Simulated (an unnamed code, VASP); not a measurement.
# TiO2: VASP beside the unnamed code

Contents of POSCAR:

```
TiO2
1.0
    0.0000000000      2.3968272579      2.5269749780
    2.3968272579      0.0000000000      2.5269749780
    2.3968272579      2.3968272579      0.0000000000
Ti O
1 2
Direct
    0.0000000000      0.0000000000      0.0000000000
    0.2500000000      0.2500000000      0.2500000000
    0.7500000000      0.7500000000      0.7500000000
```

File INCAR.step1:

```
  ALGO = Normal
  EDIFF = 1E-5
  ENCUT = 520
  GGA = PE
  GGA_COMPAT = False
  ISIF = 2
  ISMEAR = 0
  KPAR = 4
  LASPH = True
  LCHARG = False
  LREAL = False
  LWAVE = True
  NBANDS = 19
  NELM = 120
  PREC = Accurate
  SIGMA = 0.01
```

File INCAR.step2:

```
  ALGO = Normal
  EDIFF = 1E-6
  ENCUT = 520
  GGA = PE
  GGA_COMPAT = False
  HFSCREEN = 0.2079
  ISIF = 2
  ISMEAR = 0
  ISTART = 1
  KPAR = 4
  LASPH = True
  LCHARG = False
  LHFCALC = True
  LREAL = False
  LWAVE = False
  NBANDS = 19
  NELM = 120
  PREC = Accurate
  PRECFOCK = Normal
  SIGMA = 0.01
```

File KPOINTS:

```
k-points
0
Gamma
  6 6 6
```

Input for the unnamed code:

```yaml
crystal:
  lattice:
    - [0.0, 2.3968272579, 2.526974978]
    - [2.3968272579, 0.0, 2.526974978]
    - [2.3968272579, 2.3968272579, 0.0]
  atoms:
    - { symbol: Ti, position: [0.0, 0.0, 0.0] }
    - { symbol: O, position: [0.25, 0.25, 0.25] }
    - { symbol: O, position: [0.75, 0.75, 0.75] }
kpoints:
  mp_grid: { grid: [6, 6, 6] }
  band_path:
    path:
      - [0.0, 0.0, 0.0]
      - [0.5, 0.0, 0.5]
      - [0.625, 0.25, 0.625]
      - [0.375, 0.375, 0.75]
      - [0.5, 0.5, 0.5]
      - [0.5, 0.25, 0.75]
    npoints: 1
hamiltonian:
  xc: hse06
scf:
  occupations: { method: fixed }
  n_extra_bands: 4
output:
  forces: true
  stress: true
  eigenvalues: true
```

Change from the starting cell: uniaxial_z strain +5.4%.

Alike in both runs: task single point; functional HSE06; k mesh 6 × 6 × 6; no spin polarisation.

|  | VASP | unnamed code |
| --- | --- | --- |
| version | VASP 6.6.1 | unnamed code |
| potentials or method | VASP PAW PBE potentials, release 64 (Ti_sv, O) | plane waves, PAW |
| plane-wave cutoff (eV) | 520 | 420 |
| occupations | gaussian, width 0.01 eV | fixed |
| valence electrons in the cell | 24 | 24 |

```tsv
	VASP	unnamed code	unnamed code less VASP
gap on the k mesh at the Fermi level (eV)	2.14	2.17	+0.026
pressure (GPa)	-15.7	-16.5	-0.85
traceless stress, the component that is largest in VASP (GPa)	-19.52	-19.59	-0.068
```

The unnamed code's warnings: stress exchange threshold loose, stress scf threshold loose.
